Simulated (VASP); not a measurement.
A run of VASP 6.6.1:

Contents of INCAR:

```
  PREC = Accurate
  ENCUT = 600
  EDIFF = 1E-6
  ISMEAR = 0
  SIGMA = 0.2
  LREAL = False
  LASPH = True
  NELM = 120
  ALGO = Normal
  ISIF = 2
  LWAVE = False
  LCHARG = False
  GGA = PE
  NBANDS = 28
  GGA_COMPAT = False
```

The input KPOINTS:

```
regular mesh
0
Gamma
  6 6 2
```

The input POSCAR:

```
SiN
1.0
    2.9008588330      0.0000000000      0.0000000000
   -1.4504294165      2.5122174422      0.0000000000
    0.0000000000      0.0000000000     13.9225140584
Si N
4 4
Direct
    0.3333333333      0.6666666667      0.1628586929
    0.3333333333      0.6666666667      0.3371413071
    0.6666666667      0.3333333333      0.8371413071
    0.6666666667      0.3333333333      0.6628586929
    0.6666666667      0.3333333333      0.1228634061
    0.6666666667      0.3333333333      0.3771365939
    0.3333333333      0.6666666667      0.8771365939
    0.3333333333      0.6666666667      0.6228634061
```

Potentials or basis: VASP PAW PBE potentials, release 64 (Si, N).

Run with:

```bash
$ cat potpaw_PBE.64/Si/POTCAR potpaw_PBE.64/N/POTCAR > POTCAR
$ mpirun -np 1 vasp_std > vasp.out
```

Hardware: 1 thread of Intel Xeon 8481C, with other jobs on the host.

Task: Estimate the wall time of this run.

Result: It took 36 s on 1 thread of Intel Xeon 8481C, on a shared host, peak memory 0.24 GiB. Counts: scf iterations 14, k points 14.
